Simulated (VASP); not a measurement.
Wanted: the native input for a VASP 6.6.1 run.

* Task: relaxation of cell and atoms
* Functional: r2SCAN
* Potentials or basis: VASP PAW PBE potentials, release 64 (Cd, Se)
* Cutoff: 600 eV
* k mesh: 9 × 9 × 4
* Occupations: gaussian, width 0.02 eV
* Spin: no spin polarisation
* Dipole correction: no
* Further INCAR settings: ALGO = Normal; EDIFF = 1e-06; IBRION = 2; EDIFFG = -0.002; NSW = 100; ISIF = 3

Crystal: CdSe.

```
Cd Se
1.0
     4.30000    0.00000    0.00000
    -2.15000    3.72391    0.00000
     0.00000    0.00000    7.01100
Cd Se
2 2
Direct
  0.33333 0.66667 0.00000
  0.66667 0.33333 0.50000
  0.33333 0.66667 0.37600
  0.66667 0.33333 0.87600
```

One way to write it, as run:

POSCAR

```
CdSe
1.0
    4.3000000000      0.0000000000      0.0000000000
   -2.1500000000      3.7239092363      0.0000000000
    0.0000000000      0.0000000000      7.0110000000
Cd Se
2 2
Direct
    0.3333333333      0.6666666667      0.0000000000
    0.6666666667      0.3333333333      0.5000000000
    0.3333333333      0.6666666667      0.3760000000
    0.6666666667      0.3333333333      0.8760000000
```

INCAR.step1

```
ALGO = Normal ; EDIFF = 1E-4
ENCUT = 600 ; GGA = PE
ISMEAR = 0 ; LASPH = True
LCHARG = False ; LREAL = False
LWAVE = True ; NELM = 100
PREC = Accurate ; SIGMA = 0.02
```

INCAR.step2

```
ALGO = Normal ; EDIFF = 1E-6
EDIFFG = -0.002 ; ENCUT = 600
IBRION = 2 ; ISIF = 3
ISMEAR = 0 ; ISTART = 1
LASPH = True ; LCHARG = False
LMIXTAU = True ; LREAL = False
LWAVE = False ; METAGGA = R2SCAN
NELM = 100 ; NSW = 100
PREC = Accurate ; SIGMA = 0.02
```

KPOINTS

```
k-points
0
Gamma
  9 9 4
```

Potentials or basis: VASP PAW PBE potentials, release 64 (Cd, Se).

Command:

```console
$ cat potpaw_PBE.64/Cd/POTCAR potpaw_PBE.64/Se/POTCAR > POTCAR
$ cp INCAR.step1 INCAR
$ mpirun -np 1 vasp_std > vasp.out
$ cp INCAR.step2 INCAR
$ mpirun -np 1 vasp_std > vasp.out
```

It gave:

```json
{
  "Relaxed volume": "28.98 Å³/atom",
  "Relaxed cell": "a = 4.346 Å, b = 4.346 Å, c = 7.087 Å, α = 90.00°, β = 90.00°, γ = 120.00°",
  "Space group after relaxing (to 0.1 Å)": "P6_3mc (No. 186)",
  "Energy gained by relaxing": "4.8 meV/atom",
  "Ionic steps": "6",
  "Pressure after relaxing": "0.0 GPa",
  "Band gap on the k mesh": "1.09 eV"
}
```

Caveat: the PAW data sets were made with another functional, which shifts forces and pressure a little.

It took 21 min on 1 thread of AMD EPYC 7R13 Processor (Zen 3), on a shared host, peak memory 0.33 GiB.
